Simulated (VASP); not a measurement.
A run of VASP 6.6.1 is set up as follows.

INCAR

```
PREC = Accurate ; ENCUT = 520
EDIFF = 1E-8 ; ISMEAR = 0
SIGMA = 0.01 ; LREAL = F
LASPH = T ; NELM = 80
ALGO = Normal ; ISIF = 2
LWAVE = F ; LCHARG = F
METAGGA = R2SCAN ; LMIXTAU = T
IBRION = 6 ; NFREE = 2
POTIM = 0.015 ; NSW = 1
```

File KPOINTS:

```
Automatic mesh
0
Gamma
  8 8 8
```

POSCAR

```
CdF2
1.0
    2.6940000000      2.6940000000      0.0000000000
   -2.6940000000      2.6940000000      0.0000000000
    0.0000000000      2.6940000000      2.6940000000
Cd F
1 2
Direct
    0.0000000000      0.0000000000      0.0000000000
    0.2500000000      0.7500000000      0.5000000000
    0.7500000000      0.2500000000      0.5000000000
```

Potentials or basis: VASP PAW PBE potentials, release 64 (Cd, F).

The run is started by

```console
$ cat potpaw_PBE.64/Cd/POTCAR potpaw_PBE.64/F/POTCAR > POTCAR
$ mpirun -np 1 vasp_std > vasp.out
```

(1) Predict the highest phonon frequency at Γ, LO-TO splitting left out.

## Answers

(1) 320 cm⁻¹.

Caveat: the cell stands under pressure or tension, which shifts response properties.

Time and hardware: the r2SCAN phonon run behind this needed 5.2 min (wall time) on one MPI rank of Intel Xeon 6975P-C (Granite Rapids). The host was shared with other jobs, which can slow a run.
